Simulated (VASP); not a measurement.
Input of a VASP 6.6.1 run:

The input INCAR:

```
ALGO     = Normal         # electronic algorithm
EDIFF    = 1E-6           # SCF threshold, eV
ENCUT    = 500            # plane-wave cutoff, eV
GGA      = PS             # functional
GGA_COMPAT= False        
ISIF     = 2              # what is computed and relaxed
ISMEAR   = -1             # smearing method
LASPH    = True           # aspherical terms in the spheres
LCHARG   = True           # write CHGCAR
LELF     = True           # ELF
LREAL    = False          # projectors in reciprocal space
LVHAR    = True         
LWAVE    = False          # write WAVECAR
NBANDS   = 17             # bands
NELM     = 120            # most SCF steps
PREC     = Accurate       # precision mode
SIGMA    = 0.1            # smearing width, eV
```

Contents of KPOINTS:

```
k-points
0
Gamma
  8 8 4
```

POSCAR

```
Pt
1.0
    2.8183600000     -0.0342900000      0.0423300000
   -1.4388800000      2.3484900000     -0.0162400000
    0.0734700000      0.0098800000      4.9593600000
Pt
2
Direct
    0.6968253298      0.3656113561      0.7541636961
    0.3326500000      0.6506400000      0.2484200000
```

Potentials or basis: VASP PAW PBE potentials, release 64 (Pt).

Launch:

```sh
$ cat potpaw_PBE.64/Pt/POTCAR > POTCAR
$ mpirun -np 1 vasp_std > vasp.out
```

(1) Predict the largest force.

(2) What does it give for the band gap on the k mesh?

(3) What does it give for the pressure?

Answers

(1) 0.141 eV/Å.

(2) zero (bands 10 and 11 overlap by 1.29 eV).

(3) -14.6 GPa.

Caveat: the stress differs along the axes, from -20 to -7 GPa; the PAW data sets were made with another functional, which shifts forces and pressure a little; spin-orbit coupling is left out, which moves the levels of the heavy elements.

The PBEsol single point behind this (2 atoms in its input) took 47 s of wall time on one MPI rank of Intel Xeon (Emerald Rapids). The host was shared, so the time is rough.
